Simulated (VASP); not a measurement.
# Fe in VASP: notebook

The runs below take Fe through single point, with PBE.

Everything below comes from runs of VASP 6.6.1. Logs are shortened: lines on timing, memory, paths and dates and some standing lists are left out, and cuts for length are marked.

## Step 1: The cell of the first run

The cell holds a slab with vacuum, 5 atoms: a = 4.004 Å, b = 4.004 Å, c = 19.269 Å, α = 90.00°, β = 90.00°, γ = 120.00°.

## Step 2: Single point, PBE, collinear spin, ferromagnetic start

INCAR reads:

```
  PREC = Accurate
  ENCUT = 520
  EDIFF = 1E-6
  ISMEAR = -1
  SIGMA = 0.1
  LREAL = F
  LASPH = T
  NELM = 150
  ALGO = Normal
  ISIF = 2
  LWAVE = F
  LCHARG = T
  ISPIN = 2
  MAGMOM = 2.5 2.5 2.5 2.5 2.5
  LORBIT = 11
  LMAXMIX = 4
  LDIPOL = T
  IDIPOL = 3
  DIPOL = 0.5 0.5 0.500
  GGA = PE
  LELF = T
  LVHAR = T
  LVACPOTAV = T
  NBANDS = 32
  EFIELD = -0.2
```

KPOINTS reads:

```
regular mesh
0
Gamma
  11 11 1
```

POSCAR reads:

```
Fe
1.0
    4.0041382427      0.0000000000      0.0000000000
   -2.0020691213      3.4676854384      0.0000000000
    0.0000000000      0.0000000000     19.2694000000
Fe
5
Direct
    0.8333333333      0.1666666667      0.4197957772
    0.1666666667      0.8333333333      0.4611708608
    0.5000000000      0.5000000000      0.4999999794
    0.8333333333      0.1666666667      0.5388291600
    0.1666666667      0.8333333333      0.5802042225
```

Potentials or basis: VASP PAW PBE potentials, release 64 (Fe).

Command:

```sh
cat potpaw_PBE.64/Fe/POTCAR > POTCAR
mpirun -np 1 vasp_std > vasp.out
```

OUTCAR:

```text
PREC = Accurate
   ENCUT = 520
   EDIFF = 1E-6
   ISMEAR = -1
   LREAL = F
   LASPH = T
   NELM = 150
   ISIF = 2
   ISPIN = 2
   LORBIT = 11
   GGA = PE

 ion  position               nearest neighbor table
   1  0.833  0.167  0.420-   4 2.29   2 2.45   2 2.45   2 2.45   3 2.78   3 2.78   3 2.78
   2  0.167  0.833  0.461-   5 2.29   3 2.43   3 2.43   3 2.43   1 2.45   1 2.45   1 2.45   4 2.75
                             4 2.75   4 2.75
   3  0.500  0.500  0.500-   2 2.43   2 2.43   2 2.43   4 2.43   4 2.43   4 2.43   1 2.78   1 2.78
                             1 2.78   5 2.78   5 2.78   5 2.78
   4  0.833  0.167  0.539-   1 2.29   3 2.43   3 2.43   3 2.43   5 2.45   5 2.45   5 2.45   2 2.75
                             2 2.75   2 2.75
   5  0.167  0.833  0.580-   2 2.29   4 2.45   4 2.45   4 2.45   3 2.78   3 2.78   3 2.78

  LATTYP: Found a hexagonal cell.
 ALAT       =     4.0041382427
 C/A-ratio  =     4.8123713099

  Lattice vectors:

 A1 = (   4.0041382427,   0.0000000000,   0.0000000000)
 A2 = (  -2.0020691213,   3.4676854384,   0.0000000000)
 A3 = (   0.0000000000,   0.0000000000,  19.2694000000)

Analysis of symmetry for initial positions (statically):
=====================================================================
 Subroutine PRICEL returns:
 Original cell was already a primitive cell.

 Routine SETGRP: Setting up the symmetry group for a
 hexagonal supercell.

 Subroutine GETGRP returns: Found 12 space group operations
 (whereof  4 operations were pure point group operations)
 out of a pool of 24 trial point group operations.

The static configuration has the point symmetry C_2h.
 The point group associated with its full space group is D_3d.

Analysis of symmetry for dynamics (positions and initial velocities):
=====================================================================
 An external electric field (EFIELD) may reduce the allowed symmetry operations
 Subroutine PRICEL returns:
 Original cell was already a primitive cell.

 Routine SETGRP: Setting up the symmetry group for a
 hexagonal supercell.

 Subroutine GETGRP returns: Found  6 space group operations
 (whereof  2 operations were pure point group operations)
 out of a pool of 24 trial point group operations.

The dynamic configuration has the point symmetry C_1h.
 The point group associated with its full space group is C_3v.

Analysis of structural, dynamic, and magnetic symmetry:
=====================================================================
 Subroutine PRICEL returns:
 Original cell was already a primitive cell.

 Routine SETGRP: Setting up the symmetry group for a
 hexagonal supercell.

 Subroutine GETGRP returns: Found  6 space group operations
 (whereof  2 operations were pure point group operations)
 out of a pool of 24 trial point group operations.

The overall configuration has the point symmetry C_1h.
 The point group associated with its full space group is C_3v.

 Subroutine INISYM returns: Found  6 space group operations
 (whereof  2 operations are pure point group operations),
 and found     1 'primitive' translations

----------------------------------------------------------------------------------------

                                     Primitive cell

  volume of cell :     267.5574

  direct lattice vectors                    reciprocal lattice vectors
     4.004138243  0.000000000  0.000000000     0.249741627  0.144188396  0.000000000
    -2.002069121  3.467685438  0.000000000     0.000000000  0.288376791  0.000000000
     0.000000000  0.000000000 19.269400000     0.000000000  0.000000000  0.051895752

  length of vectors
     4.004138243  4.004138243 19.269400000     0.288376791  0.288376791  0.051895752

  position of ions in fractional coordinates (direct lattice)
     0.833333333  0.166666667  0.419795777
     0.166666667  0.833333333  0.461170861
     0.500000000  0.500000000  0.499999979
     0.833333333  0.166666667  0.538829160
     0.166666667  0.833333333  0.580204223

  ion indices of the primitive-cell ions
   primitive index   ion index
                 1           1
                 2           2
                 3           3
                 4           4
                 5           5

[... 33 lines left out ...]
  0.454545  0.000000  0.000000      6.000000
[... 8 lines left out ...]
  0.272727  0.272727  0.000000      6.000000
  0.363636  0.272727  0.000000      6.000000
   k-points           NKPTS =     16   k-points in BZ     NKDIM =     16   number of bands    NBANDS=     32
   number of dos      NEDOS =    301   number of ions     NIONS =      5
   total plane-waves  NPLWV = 129600
   dimension x,y,z NGX =    30 NGY =   30 NGZ =  144
   dimension x,y,z NGXF=    60 NGYF=   60 NGZF=  288
   ions per type =               5
   NGX,Y,Z   is equivalent  to a cutoff of  12.46, 12.46, 12.42 a.u.
   NGXF,Y,Z  is equivalent  to a cutoff of  24.91, 24.91, 24.85 a.u.
 SYSTEM =  unknown system
   PREC   = accura    normal or accurate (medium, high low for compatibility)
   ISTART =      0    job   : 0-new  1-cont  2-samecut
   ICHARG =      2    charge: 1-file 2-atom 10-const
   ISPIN  =      2    spin polarized calculation?
   LNONCOLLINEAR =      F non collinear calculations
   LSORBIT =      F    spin-orbit coupling
   LASPH  =      T    aspherical Exc in radial PAW
   ENCUT  =  520.0 eV  38.22 Ry    6.18 a.u.   7.45  7.45 35.83*2*pi/ulx,y,z
   NELM   =    150;   NELMIN=  2; NELMDL= -5     # of ELM steps
   EDIFF  = 0.1E-05   stopping-criterion for ELM
   LREAL  =      F    real-space projection
   EDIFFG = 0.1E-04   stopping-criterion for IOM
   NSW    =      0    number of steps for IOM
   IBRION =     -1    ionic relax: 0-MD 1-quasi-New 2-CG
   NFREE  =      0    steps in history (QN), initial steepest desc. (CG)
   ISIF   =      2    stress and relaxation
   ISYM   =      2    0-nonsym 1-usesym 2-fastsym
   POTIM  = 0.5000    time-step for ionic-motion
   TEBEG  =    0.0;   TEEND  =   0.0 temperature during run
   PSTRESS=    0.0 pullay stress
   NELECT =      40.0000    total number of electrons
   NUPDOWN=      -1.0000    fix difference up-down
   EMIN   =  10.00;   EMAX   =-10.00  energy-range for DOS
   EFERMI =   0.00;   METHOD = LEGACY
   ISMEAR =    -1;   SIGMA  =   0.10  broadening in eV -4-tet -1-fermi 0-gaus
   EFERMI_NEDOS =   21; number of points for ismear=-14 and -15
   IALGO  =     38    algorithm
   IMIX   =      4    mixing-type and parameters
     AMIX     =   0.40;   BMIX     =  1.00
     AMIX_MAG =   1.60;   BMIX_MAG =  1.00
  volume/ion in A,a.u.               =      53.51       361.11
  Fermi-wavevector in a.u.,A,eV,Ry     =   0.868872  1.641930 10.271565  0.754939
  Thomas-Fermi vector in A             =   1.987613
   LORBIT       =     11    0 simple, 1 ext, 2 COOP (PROOUT), +10 PAW based schemes
   GGA     = PE    functional components
   LHFCALC =     F    Hartree Fock is set to
   AEXX    =    0.0000 exact exchange contribution
   IVDW    =     0    specifies the selected vdW correction
   LEPSILON=     F    determine dielectric tensor
   LRPA    =     F    only Hartree local field effects (RPA)
 spin polarized calculation
  energy-cutoff  :      520.00
  volume of cell :      267.56
 maximum number of plane-waves:      7253
 NGX is ok and might be reduce to    30
   NGX = 15   NGY = 15   NGZ = 71

 dipolmoment           0.000000      0.000000      0.000000 electrons x Angstroem

 number of electron      40.0000022 magnetization      13.3105220

 dipolmoment           0.000000      0.000000     -0.094515 electrons x Angstroem

 Free energy of the ion-electron system (eV)
  ---------------------------------------------------
  ext. energy  EPLUGINS =         0.00000000
  ---------------------------------------------------
  free energy    TOTEN  =       -36.77113762 eV

  energy without entropy =      -36.59808159  energy(sigma->0) =      -36.68460961

 E-fermi :  -1.7150     XC(G=0):  -3.9065

 val. band max:       -1.7175247744   @ k =   0.1818   0.0000   0.0000
 cond. band min:      -1.7016842867   @ k =   0.4545   0.0000   0.0000
 fundamental gap:      0.0158404878
 Fermi energy:        -1.7150409288

 spin component 1

 k-point     1 :       0.0000    0.0000    0.0000
  band No.  band energies     occupation
      1      -8.8875      1.00000
      2      -6.1573      1.00000
      3      -6.1573      1.00000
      4      -5.8247      1.00000
      5      -5.1074      1.00000
      6      -5.1074      1.00000
[... 549 lines left out ...]
     31       1.3492      0.00000
     32       1.8418      0.00000
 Fermi energy:        -1.7150409288

 spin component 2

 k-point     1 :       0.0000    0.0000    0.0000
  band No.  band energies     occupation
      1      -8.5810      1.00000
      2      -5.2070      1.00000
      3      -4.2133      1.00000
      4      -4.2133      1.00000
      5      -3.3364      1.00000
      6      -3.3364      1.00000
[... 549 lines left out ...]
     31       2.7017      0.00000
     32       2.9398      0.00000

------------------------ aborting loop because EDIFF is reached ----------------------------------------

  FORCE on cell =-STRESS in cart. coord.  units (eV):
  Direction    XX          YY          ZZ          XY          YZ          ZX
  --------------------------------------------------------------------------------------
  -------------------------------------------------------------------------------------
  Total       -0.7722491     -0.7722491     -0.0903069     -0.0000000      0.0000000     -0.0000000
  in kB       -4.6243537     -4.6243537     -0.5407723     -0.0000000      0.0000000     -0.0000000
  external PRESSURE =      -3.2631599 kB  Pullay stress =       0.0000000 kB

 VOLUME and BASIS-vectors are now :
 -----------------------------------------------------------------------------
  energy-cutoff  :      520.00
  volume of cell :      267.56
      direct lattice vectors                 reciprocal lattice vectors
     4.004138243  0.000000000  0.000000000     0.249741627  0.144188396  0.000000000
    -2.002069121  3.467685438  0.000000000     0.000000000  0.288376791  0.000000000
     0.000000000  0.000000000 19.269400000     0.000000000  0.000000000  0.051895752

 POSITION                                       TOTAL-FORCE (eV/Angst)
 -----------------------------------------------------------------------------------
      3.00310      0.57795      8.08921         0.000000     -0.000000      0.036115
     -1.00103      2.88974      8.88649        -0.000000      0.000000     -0.002652
      1.00103      1.73384      9.63470         0.000000     -0.000000     -0.011256
      3.00310      0.57795     10.38291         0.000000     -0.000000     -0.022848
     -1.00103      2.88974     11.18019        -0.000000      0.000000      0.000642
 -----------------------------------------------------------------------------------
    total drift:                               -0.000000      0.000000     -0.000023

  FREE ENERGIE OF THE ION-ELECTRON SYSTEM (eV)
  ---------------------------------------------------
  free  energy   TOTEN  =       -36.7711376214 eV

  energy  without entropy=      -36.5980815911  energy(sigma->0) =      -36.68460961

 total charge

# of ion       s       p       d       tot
------------------------------------------
    1        0.468   0.294   6.217   6.978
    2        0.501   0.467   6.311   7.280
    3        0.479   0.480   6.203   7.161
    4        0.502   0.467   6.311   7.280
    5        0.467   0.292   6.217   6.976
--------------------------------------------------
tot          2.416   2.000  31.259  35.675

 magnetization (x)

# of ion       s       p       d       tot
------------------------------------------
    1        0.010   0.003   2.844   2.857
    2       -0.012  -0.023   2.351   2.317
    3       -0.008  -0.037   2.572   2.527
    4       -0.011  -0.023   2.363   2.329
    5        0.009   0.003   2.850   2.862
--------------------------------------------------
tot         -0.012  -0.076  12.980  12.892
```

It took 14 min on 1 thread of Intel Xeon Platinum 8259CL at 2.50GHz (Skylake/Cascade Lake), shared host; peak memory 0.55 GiB.

What came out:

| Item | Value |
| --- | --- |
| Free energy | -36.7711 eV |
| Largest force | 0.036 eV/Å |
| Net moment | 13.31 μB per cell |
| Site moments | Fe +2.86, +2.32, +2.53, +2.33 (each value once) μB |
| Valence electrons inside the program's atomic spheres | Fe 6.98, 7.28, 7.16 (each value once) |

Forces on the atoms (eV/Å):
```
Fe   0.000  0.000  0.036
Fe   0.000  0.000 -0.003
Fe   0.000  0.000 -0.011
Fe   0.000  0.000 -0.023
Fe   0.000  0.000  0.001
```

(Part 1 of 2 ends here.)
